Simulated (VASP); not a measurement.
InBAs2:

```
CELL_PARAMETERS angstrom
1.91975 1.10837 6.51484
-1.91975 1.10837 6.51484
0.00000 -2.21674 6.51484
ATOMIC_POSITIONS crystal
B 0.99736 0.99736 0.99736
In 0.49699 0.49699 0.49699
As 0.36302 0.36302 0.36302
As 0.89262 0.89262 0.89262
```

Base run:

* Program: VASP 6.6.1
* Functional: r2SCAN
* Potentials or basis: VASP PAW PBE potentials, release 64 (B, In_d, As)
* Cutoff: 550 eV
* k mesh: 6 × 6 × 6
* Occupations: fermi-dirac, width 0.02 eV
* Spin: no spin polarisation

Its results: band gap on the k mesh zero (bands 13 and 14 overlap by 0.23 eV); pressure 0.2 GPa; largest force 0.112 eV/Å.

Question: The run is repeated on the same cell with these changes: functional from r2SCAN to PBE; cutoff from 550 eV to 500 eV. What comes out?

Answer: Band gap on the k mesh zero (bands 13 and 14 overlap by 0.40 eV); pressure 2.2 GPa; largest force 0.239 eV/Å.

Caveats: semilocal functionals underestimate gaps, and a narrow one can read as zero; spin-orbit coupling is left out, which moves the levels of the heavy elements; the PAW data sets were made with another functional, which shifts forces and pressure a little (at least some runs).

Wall time of the runs with 4 atoms in the input: PBE single point, 85 s; r2SCAN single point, 13 min. They ran on one MPI rank of Intel Xeon 8481C. Launch command: `mpirun -np 1 vasp_std > vasp.out`. Each time covers all that its run computed. The hosts were shared, so the times are rough.
